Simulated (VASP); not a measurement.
# SnSe (P6_3mc) in VASP: further runs

Runs on SnSe. Level: PBE. Tasks: single point.

Everything below comes from runs of VASP 6.6.1. Logs are shortened: lines on timing, memory, paths and dates and some standing lists are left out, and cuts for length are marked.

## (1) The cell of the first run

It takes space group P6_3mc (No. 186, hexagonal). Conventional cell: a = 4.456 Å, b = 4.456 Å, c = 7.269 Å, α = 90.00°, β = 90.00°, γ = 120.00°. Within 3.6 Å of Sn (site symmetry 3m) lie 4 Se at 2.73 Å. Within 3.6 Å of Se (site symmetry 3m) lie 4 Sn at 2.73 Å.

The cell was generated, and may not be a known phase.

## (2) Single point, PBE

INCAR reads:

```
  PREC = Accurate
  ENCUT = 520
  EDIFF = 1E-6
  ISMEAR = 0
  SIGMA = 0.1
  LREAL = F
  LASPH = T
  NELM = 100
  ALGO = Normal
  ISIF = 2
  LWAVE = F
  LCHARG = T
  GGA = PE
  LELF = T
  LVHAR = T
  NBANDS = 28
```

KPOINTS reads:

```
regular mesh
0
Gamma
  6 6 4
```

POSCAR reads:

```
SnSe
1.0
    4.4561829900      0.0000000000      0.0000000000
   -2.2280915000      3.8591676800      0.0000000000
    0.0000000000      0.0000000000      7.2694437500
Sn Se
2 2
Direct
    0.6666666700      0.3333333300      0.4999533600
    0.3333333300      0.6666666700      0.9999533600
    0.6666666700      0.3333333300      0.8759066500
    0.3333333300      0.6666666700      0.3759066500
```

Potentials or basis: VASP PAW PBE potentials, release 64 (Sn_d, Se).

Launch:

```console
$ cat potpaw_PBE.64/Sn_d/POTCAR potpaw_PBE.64/Se/POTCAR > POTCAR
$ mpirun -np 1 vasp_std > vasp.out
```

OUTCAR:

```text
PREC = Accurate
   ENCUT = 520
   EDIFF = 1E-6
   ISMEAR = 0
   LREAL = F
   LASPH = T
   NELM = 100
   ISIF = 2
   GGA = PE

 ion  position               nearest neighbor table
   1  0.667  0.333  0.500-   4 2.73   4 2.73   4 2.73   3 2.73
   2  0.333  0.667  1.000-   3 2.73   3 2.73   3 2.73   4 2.73
   3  0.667  0.333  0.876-   2 2.73   2 2.73   2 2.73   1 2.73
   4  0.333  0.667  0.376-   1 2.73   1 2.73   1 2.73   2 2.73

  LATTYP: Found a hexagonal cell.
 ALAT       =     4.4561829900
 C/A-ratio  =     1.6313162557

  Lattice vectors:

 A1 = (   4.4561829900,   0.0000000000,   0.0000000000)
 A2 = (  -2.2280915000,   3.8591676800,   0.0000000000)
 A3 = (   0.0000000000,   0.0000000000,   7.2694437500)

Analysis of symmetry for initial positions (statically):
=====================================================================
 Subroutine PRICEL returns:
 Original cell was already a primitive cell.

 Routine SETGRP: Setting up the symmetry group for a
 hexagonal supercell.

 Subroutine GETGRP returns: Found 12 space group operations
 (whereof  6 operations were pure point group operations)
 out of a pool of 24 trial point group operations.

The static configuration has the point symmetry C_3v.
 The point group associated with its full space group is C_6v.

Analysis of symmetry for dynamics (positions and initial velocities):
=====================================================================
 Subroutine PRICEL returns:
 Original cell was already a primitive cell.

 Routine SETGRP: Setting up the symmetry group for a
 hexagonal supercell.

 Subroutine GETGRP returns: Found 12 space group operations
 (whereof  6 operations were pure point group operations)
 out of a pool of 24 trial point group operations.

The dynamic configuration has the point symmetry C_3v.
 The point group associated with its full space group is C_6v.

 Subroutine INISYM returns: Found 12 space group operations
 (whereof  6 operations are pure point group operations),
 and found     1 'primitive' translations

----------------------------------------------------------------------------------------

                                     Primitive cell

  volume of cell :     125.0138

  direct lattice vectors                    reciprocal lattice vectors
     4.456182990  0.000000000  0.000000000     0.224407302  0.129561616  0.000000000
[... 84 lines left out ...]
   ENCUT  =  520.0 eV  38.22 Ry    6.18 a.u.   8.29  8.29 13.52*2*pi/ulx,y,z
   NELM   =    100;   NELMIN=  2; NELMDL= -5     # of ELM steps
   EDIFF  = 0.1E-05   stopping-criterion for ELM
   LREAL  =      F    real-space projection
   EDIFFG = 0.1E-04   stopping-criterion for IOM
   NSW    =      0    number of steps for IOM
   IBRION =     -1    ionic relax: 0-MD 1-quasi-New 2-CG
   NFREE  =      0    steps in history (QN), initial steepest desc. (CG)
   ISIF   =      2    stress and relaxation
   ISYM   =      2    0-nonsym 1-usesym 2-fastsym
   POTIM  = 0.5000    time-step for ionic-motion
   TEBEG  =    0.0;   TEEND  =   0.0 temperature during run
   PSTRESS=    0.0 pullay stress
   NELECT =      40.0000    total number of electrons
   NUPDOWN=      -1.0000    fix difference up-down
   EMIN   =  10.00;   EMAX   =-10.00  energy-range for DOS
   EFERMI =   0.00;   METHOD = LEGACY
   ISMEAR =     0;   SIGMA  =   0.10  broadening in eV -4-tet -1-fermi 0-gaus
   EFERMI_NEDOS =   21; number of points for ismear=-14 and -15
   IALGO  =     38    algorithm
   IMIX   =      4    mixing-type and parameters
     AMIX     =   0.40;   BMIX     =  1.00
     AMIX_MAG =   1.60;   BMIX_MAG =  1.00
  volume/ion in A,a.u.               =      31.25       210.91
  Fermi-wavevector in a.u.,A,eV,Ry     =   1.119719  2.115961 17.058572  1.253770
  Thomas-Fermi vector in A             =   2.256360
   LORBIT       =      0    0 simple, 1 ext, 2 COOP (PROOUT), +10 PAW based schemes
   GGA     = PE    functional components
   LHFCALC =     F    Hartree Fock is set to
   AEXX    =    0.0000 exact exchange contribution
   IVDW    =     0    specifies the selected vdW correction
   LEPSILON=     F    determine dielectric tensor
   LRPA    =     F    only Hartree local field effects (RPA)
 non-spin polarized calculation
 Gauss-broadening in eV      SIGMA  =   0.10
  energy-cutoff  :      520.00
  volume of cell :      125.01
 maximum number of plane-waves:      3408
 NGX is ok and might be reduce to    36

 number of electron      40.0000017 magnetization

 Free energy of the ion-electron system (eV)
  ---------------------------------------------------
  ext. energy  EPLUGINS =         0.00000000
  ---------------------------------------------------
  free energy    TOTEN  =       -15.01039420 eV

  energy without entropy =      -15.01039282  energy(sigma->0) =      -15.01039351

 E-fermi :   5.3925     XC(G=0):  -8.7119

 val. band max:        5.1141508856   @ k =   0.3333   0.3333   0.0000
 cond. band min:       5.6796696198   @ k =   0.5000  -0.0000   0.5000
 fundamental gap:      0.5655187342
 Fermi energy:         5.3924540190

 k-point     1 :       0.0000    0.0000    0.0000
  band No.  band energies     occupation
      1     -17.0410      2.00000
      2     -17.0286      2.00000
      3     -17.0249      2.00000
      4     -17.0249      2.00000
      5     -17.0204      2.00000
      6     -17.0204      2.00000
[... 640 lines left out ...]
     27      10.3749      0.00000
     28      10.3749      0.00000

------------------------ aborting loop because EDIFF is reached ----------------------------------------

  FORCE on cell =-STRESS in cart. coord.  units (eV):
  Direction    XX          YY          ZZ          XY          YZ          ZX
  --------------------------------------------------------------------------------------
  -------------------------------------------------------------------------------------
  Total        8.0332214      8.0332214      6.5572254     -0.0000000      0.0000000      0.0000000
  in kB      102.9538213    102.9538216     84.0374469     -0.0000001      0.0000000      0.0000000
  external PRESSURE =      96.6483633 kB  Pullay stress =       0.0000000 kB

 VOLUME and BASIS-vectors are now :
 -----------------------------------------------------------------------------
  energy-cutoff  :      520.00
  volume of cell :      125.01
      direct lattice vectors                 reciprocal lattice vectors
     4.456182990  0.000000000  0.000000000     0.224407302  0.129561616  0.000000000
    -2.228091500  3.859167680  0.000000000     0.000000000  0.259123231  0.000000000
     0.000000000  0.000000000  7.269443750     0.000000000  0.000000000  0.137562107

 POSITION                                       TOTAL-FORCE (eV/Angst)
 -----------------------------------------------------------------------------------
      2.22809      1.28639      3.63438         0.000000      0.000000      0.087921
     -0.00000      2.57278      7.26910        -0.000000      0.000000      0.087921
      2.22809      1.28639      6.36735        -0.000000     -0.000000     -0.087921
     -0.00000      2.57278      2.73263         0.000000      0.000000     -0.087921
 -----------------------------------------------------------------------------------
    total drift:                               -0.000017      0.000010     -0.000449

  FREE ENERGIE OF THE ION-ELECTRON SYSTEM (eV)
  ---------------------------------------------------
  free  energy   TOTEN  =       -15.0103941988 eV

  energy  without entropy=      -15.0103928188  energy(sigma->0) =      -15.01039351
```

Wall time 74 s (1 thread of Oxide Virtual Turin-like, shared host); peak memory 0.24 GiB.

Results:

* Free energy: -15.0104 eV
* Pressure: 9.7 GPa
* Largest force: 0.088 eV/Å
* Band gap on the k mesh: 0.57 eV (least direct gap 0.58 eV)

Forces on the atoms (eV/Å):
```
Sn   0.000  0.000  0.088
Sn   0.000  0.000  0.088
Se   0.000  0.000 -0.088
Se   0.000  0.000 -0.088
```

Stress tensor (GPa, compression positive):
```
10.30  0.00  0.00
 0.00 10.30  0.00
 0.00  0.00  8.40
```

Caveat: the cell stands under pressure; semilocal functionals underestimate gaps, and a narrow one can read as zero; spin-orbit coupling is left out, which moves the levels of the heavy elements. A k mesh can miss the band edges.

## (3) Single point, PBE

This run uses another cell than the first one, of 34.97 Å³/atom.

INCAR reads:

```
PREC     = Accurate       # precision mode
ENCUT    = 520            # plane-wave cutoff, eV
EDIFF    = 1E-6           # SCF threshold, eV
ISMEAR   = 0              # smearing method
SIGMA    = 0.1            # smearing width, eV
LREAL    = False          # projectors in reciprocal space
LASPH    = True           # aspherical terms in the spheres
NELM     = 100            # most SCF steps
ALGO     = Normal         # electronic algorithm
ISIF     = 2              # what is computed and relaxed
LWAVE    = False          # write WAVECAR
LCHARG   = False          # write CHGCAR
GGA      = PE             # functional
NBANDS   = 28             # bands
```

KPOINTS reads:

```
Automatic mesh
0
Gamma
  6 6 4
```

POSCAR reads:

```
SnSe
1.0
    5.0970583016      0.0000000033      0.0000000000
   -2.5485291537      4.4141819721      0.0000000000
    0.0000000000      0.0000000000      6.2169145263
Sn Se
2 2
Direct
    0.6666666667      0.3333333333      0.4584641517
    0.3333333333      0.6666666667      0.9584641517
    0.6666666667      0.3333333333      0.9173958583
    0.3333333333      0.6666666667      0.4173958583
```

Potentials or basis: VASP PAW PBE potentials, release 64 (Sn_d, Se).

Launch:

```console
$ cat potpaw_PBE.64/Sn_d/POTCAR potpaw_PBE.64/Se/POTCAR > POTCAR
$ mpirun -np 1 vasp_std > vasp.out
```

OUTCAR:

```text
PREC = Accurate
   ENCUT = 520
   EDIFF = 1E-6
   ISMEAR = 0
   LREAL = False
   LASPH = True
   NELM = 100
   ISIF = 2
   GGA = PE

 ion  position               nearest neighbor table
   1  0.667  0.333  0.458-   3 2.85   4 2.95   4 2.95   4 2.95
   2  0.333  0.667  0.958-   4 2.85   3 2.95   3 2.95   3 2.95
   3  0.667  0.333  0.917-   1 2.85   2 2.95   2 2.95   2 2.95
   4  0.333  0.667  0.417-   2 2.85   1 2.95   1 2.95   1 2.95

  LATTYP: Found a hexagonal cell.
 ALAT       =     5.0970583016
 C/A-ratio  =     1.2197063793

  Lattice vectors:

 A1 = (   5.0970583016,   0.0000000033,   0.0000000000)
 A2 = (  -2.5485291537,   4.4141819721,   0.0000000000)
 A3 = (   0.0000000000,   0.0000000000,   6.2169145263)

Analysis of symmetry for initial positions (statically):
=====================================================================
 Subroutine PRICEL returns:
 Original cell was already a primitive cell.

 Routine SETGRP: Setting up the symmetry group for a
 hexagonal supercell.

 Subroutine GETGRP returns: Found 12 space group operations
 (whereof  6 operations were pure point group operations)
 out of a pool of 24 trial point group operations.

The static configuration has the point symmetry C_3v.
 The point group associated with its full space group is C_6v.

Analysis of symmetry for dynamics (positions and initial velocities):
=====================================================================
 Subroutine PRICEL returns:
 Original cell was already a primitive cell.

 Routine SETGRP: Setting up the symmetry group for a
 hexagonal supercell.

 Subroutine GETGRP returns: Found 12 space group operations
 (whereof  6 operations were pure point group operations)
 out of a pool of 24 trial point group operations.

The dynamic configuration has the point symmetry C_3v.
 The point group associated with its full space group is C_6v.

 Subroutine INISYM returns: Found 12 space group operations
 (whereof  6 operations are pure point group operations),
 and found     1 'primitive' translations

----------------------------------------------------------------------------------------

                                     Primitive cell

  volume of cell :     139.8765

  direct lattice vectors                    reciprocal lattice vectors
     5.097058302  0.000000003  0.000000000     0.196191595  0.113271271  0.000000000
    -2.548529154  4.414181972  0.000000000    -0.000000000  0.226542541  0.000000000
     0.000000000  0.000000000  6.216914526     0.000000000  0.000000000  0.160851496

  length of vectors
     5.097058302  5.097058302  6.216914526     0.226542541  0.226542541  0.160851496

  position of ions in fractional coordinates (direct lattice)
     0.666666667  0.333333333  0.458464152
     0.333333333  0.666666667  0.958464152
     0.666666667  0.333333333  0.917395858
     0.333333333  0.666666667  0.417395858

  ion indices of the primitive-cell ions
   primitive index   ion index
                 1           1
                 2           2
                 3           3
                 4           4

----------------------------------------------------------------------------------------

 KPOINTS: Automatic mesh

Automatic generation of k-mesh.
 Grid dimensions read from file:
 generate k-points for:    6    6    4

 Generating k-lattice:

  Cartesian coordinates                     Fractional coordinates (reciprocal lattice)
     0.032698599  0.018878545  0.000000000     0.166666667 -0.000000000  0.000000000
    -0.000000000  0.037757090  0.000000000     0.000000000  0.166666667  0.000000000
     0.000000000  0.000000000  0.040212874     0.000000000  0.000000000  0.250000000

  Length of vectors
     0.037757090  0.037757090  0.040212874

  Shift w.r.t. Gamma in fractional coordinates (k-lattice)
     0.000000000  0.000000000  0.000000000

 Subroutine IBZKPT returns following result:
 ===========================================

 Found     21 irreducible k-points:

 Following reciprocal coordinates:
            Coordinates               Weight
  0.000000  0.000000  0.000000      1.000000
  0.166667 -0.000000  0.000000      6.000000
  0.333333  0.000000  0.000000      6.000000
  0.500000 -0.000000  0.000000      3.000000
  0.166667  0.166667  0.000000      6.000000
  0.333333  0.166667  0.000000     12.000000
[... 13 lines left out ...]
  0.333333  0.166667  0.500000     12.000000
  0.333333  0.333333  0.500000      2.000000
   k-points           NKPTS =     21   k-points in BZ     NKDIM =     21   number of bands    NBANDS=     28
   number of dos      NEDOS =    301   number of ions     NIONS =      4
   total plane-waves  NPLWV =  76800
   dimension x,y,z NGX =    40 NGY =   40 NGZ =   48
   dimension x,y,z NGXF=    80 NGYF=   80 NGZF=   96
   ions per type =               2   2
   NGX,Y,Z   is equivalent  to a cutoff of  13.05, 13.05, 12.84 a.u.
   NGXF,Y,Z  is equivalent  to a cutoff of  26.09, 26.09, 25.67 a.u.
 SYSTEM =  unknown system
   PREC   = accura    normal or accurate (medium, high low for compatibility)
   ISTART =      0    job   : 0-new  1-cont  2-samecut
   ICHARG =      2    charge: 1-file 2-atom 10-const
   ISPIN  =      1    spin polarized calculation?
   LNONCOLLINEAR =      F non collinear calculations
   LSORBIT =      F    spin-orbit coupling
   LASPH  =      T    aspherical Exc in radial PAW
   ENCUT  =  520.0 eV  38.22 Ry    6.18 a.u.   9.48  9.48 11.56*2*pi/ulx,y,z
   NELM   =    100;   NELMIN=  2; NELMDL= -5     # of ELM steps
   EDIFF  = 0.1E-05   stopping-criterion for ELM
   LREAL  =      F    real-space projection
   EDIFFG = 0.1E-04   stopping-criterion for IOM
   NSW    =      0    number of steps for IOM
   IBRION =     -1    ionic relax: 0-MD 1-quasi-New 2-CG
   NFREE  =      0    steps in history (QN), initial steepest desc. (CG)
   ISIF   =      2    stress and relaxation
   ISYM   =      2    0-nonsym 1-usesym 2-fastsym
   POTIM  = 0.5000    time-step for ionic-motion
   TEBEG  =    0.0;   TEEND  =   0.0 temperature during run
   PSTRESS=    0.0 pullay stress
   NELECT =      40.0000    total number of electrons
   NUPDOWN=      -1.0000    fix difference up-down
   EMIN   =  10.00;   EMAX   =-10.00  energy-range for DOS
   EFERMI =   0.00;   METHOD = LEGACY
   ISMEAR =     0;   SIGMA  =   0.10  broadening in eV -4-tet -1-fermi 0-gaus
   EFERMI_NEDOS =   21; number of points for ismear=-14 and -15
   IALGO  =     38    algorithm
   IMIX   =      4    mixing-type and parameters
     AMIX     =   0.40;   BMIX     =  1.00
     AMIX_MAG =   1.60;   BMIX_MAG =  1.00
  volume/ion in A,a.u.               =      34.97       235.98
  Fermi-wavevector in a.u.,A,eV,Ry     =   1.078566  2.038194 15.827710  1.163304
  Thomas-Fermi vector in A             =   2.214508
   LORBIT       =      0    0 simple, 1 ext, 2 COOP (PROOUT), +10 PAW based schemes
   GGA     = PE    functional components
   LHFCALC =     F    Hartree Fock is set to
   AEXX    =    0.0000 exact exchange contribution
   IVDW    =     0    specifies the selected vdW correction
   LEPSILON=     F    determine dielectric tensor
   LRPA    =     F    only Hartree local field effects (RPA)
 non-spin polarized calculation
 Gauss-broadening in eV      SIGMA  =   0.10
  energy-cutoff  :      520.00
  volume of cell :      139.88
 maximum number of plane-waves:      3828
 NGX is ok and might be reduce to    40

 number of electron      40.0000001 magnetization

 Free energy of the ion-electron system (eV)
  ---------------------------------------------------
  ext. energy  EPLUGINS =         0.00000000
  ---------------------------------------------------
  free energy    TOTEN  =       -16.03295054 eV

  energy without entropy =      -16.03295054  energy(sigma->0) =      -16.03295054

 E-fermi :   3.9635     XC(G=0):  -8.2058

 val. band max:        3.5583662718   @ k =   0.3333   0.3333   0.5000
 cond. band min:       4.3729528776   @ k =   0.3333   0.3333   0.5000
 fundamental gap:      0.8145866058
 Fermi energy:         3.9634571266

 k-point     1 :       0.0000    0.0000    0.0000
  band No.  band energies     occupation
      1     -18.1621      2.00000
      2     -18.1576      2.00000
      3     -18.1576      2.00000
      4     -18.1575      2.00000
      5     -18.1575      2.00000
      6     -18.1466      2.00000
[... 20 lines left out ...]
     27       8.9329      0.00000
[... 598 lines left out ...]
      6     -18.1490      2.00000
[... 20 lines left out ...]
     27       9.2509      0.00000
     28       9.2509      0.00000

------------------------ aborting loop because EDIFF is reached ----------------------------------------

  FORCE on cell =-STRESS in cart. coord.  units (eV):
  Direction    XX          YY          ZZ          XY          YZ          ZX
  --------------------------------------------------------------------------------------
  -------------------------------------------------------------------------------------
  Total        0.1164631      0.1164631     -0.0187601     -0.0000000      0.0000000      0.0000000
  in kB        1.3339954      1.3339954     -0.2148826     -0.0000000      0.0000000      0.0000000
  external PRESSURE =       0.8177027 kB  Pullay stress =       0.0000000 kB

 VOLUME and BASIS-vectors are now :
 -----------------------------------------------------------------------------
  energy-cutoff  :      520.00
  volume of cell :      139.88
      direct lattice vectors                 reciprocal lattice vectors
     5.097058302  0.000000003  0.000000000     0.196191595  0.113271271  0.000000000
    -2.548529154  4.414181972  0.000000000    -0.000000000  0.226542541  0.000000000
     0.000000000  0.000000000  6.216914526     0.000000000  0.000000000  0.160851496

 POSITION                                       TOTAL-FORCE (eV/Angst)
 -----------------------------------------------------------------------------------
      2.54853      1.47139      2.85023        -0.000000      0.000000     -0.006237
     -0.00000      2.94279      5.95869         0.000000     -0.000000     -0.006237
      2.54853      1.47139      5.70337        -0.000000     -0.000000      0.006237
     -0.00000      2.94279      2.59491         0.000000      0.000000      0.006237
 -----------------------------------------------------------------------------------
    total drift:                               -0.000000      0.000000      0.000147

  FREE ENERGIE OF THE ION-ELECTRON SYSTEM (eV)
  ---------------------------------------------------
  free  energy   TOTEN  =       -16.0329505450 eV

  energy  without entropy=      -16.0329505448  energy(sigma->0) =      -16.03295054
```

Wall time 90 s (1 thread of Oxide Virtual Turin-like, shared host); peak memory 0.26 GiB.

What came out:

```
Free energy            : -16.0330 eV
Pressure               : 0.1 GPa
Largest force          : 0.006 eV/Å
Band gap on the k mesh : 0.81 eV
```

Forces in eV/Å, atoms in the order of the input:
```
Sn   0.000  0.000 -0.006
Sn   0.000  0.000 -0.006
Se   0.000  0.000  0.006
Se   0.000  0.000  0.006
```

Caveat: spin-orbit coupling is left out, which moves the levels of the heavy elements. A k mesh can miss the band edges.
